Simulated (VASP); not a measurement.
Here is a VASP 6.6.1 calculation.

The input INCAR:

```
ALGO = Normal
EDIFF = 1E-8
ENCUT = 400
GGA = PE
GGA_COMPAT = F
ISIF = 2
ISMEAR = -1
ISYM = 0
LASPH = T
LCHARG = F
LEFG = T
LREAL = F
LWAVE = F
NBANDS = 15
NELM = 120
PREC = Accurate
SIGMA = 0.01
```

The input KPOINTS:

```
k-points
0
Gamma
  7 7 7
```

POSCAR

```
BaS
1.0
    0.0000000000      3.1291077444      3.1291077444
    3.1291077444      0.0000000000      3.1291077444
    3.1291077444      3.1291077444      0.0000000000
Ba S
1 1
Direct
    0.0000000000      0.0000000000      0.0000000000
    0.5000000000      0.5000000000      0.5000000000
```

Potentials or basis: VASP PAW PBE potentials, release 64 (Ba_sv, S).

The run is started by

```console
$ cat potpaw_PBE.64/Ba_sv/POTCAR potpaw_PBE.64/S/POTCAR > POTCAR
$ mpirun -np 1 vasp_std > vasp.out
```

Problem. Predict the band gap on the k mesh.

Solution. 2.05 eV (least direct gap 2.17 eV).

Problem. What does it give for the pressure?

Solution. 4.8 GPa.

Caveat: the cell stands under pressure; spin-orbit coupling is left out, which moves the levels of the heavy elements; an odd mesh through Γ misses points on the zone boundary, where band edges can lie.

Cost: the VASP run behind this (2 atoms in its input) took 2.1 min of wall time on one MPI rank of Intel Xeon Platinum 8259CL (Skylake/Cascade Lake). The host was shared with other jobs, which can slow a run.
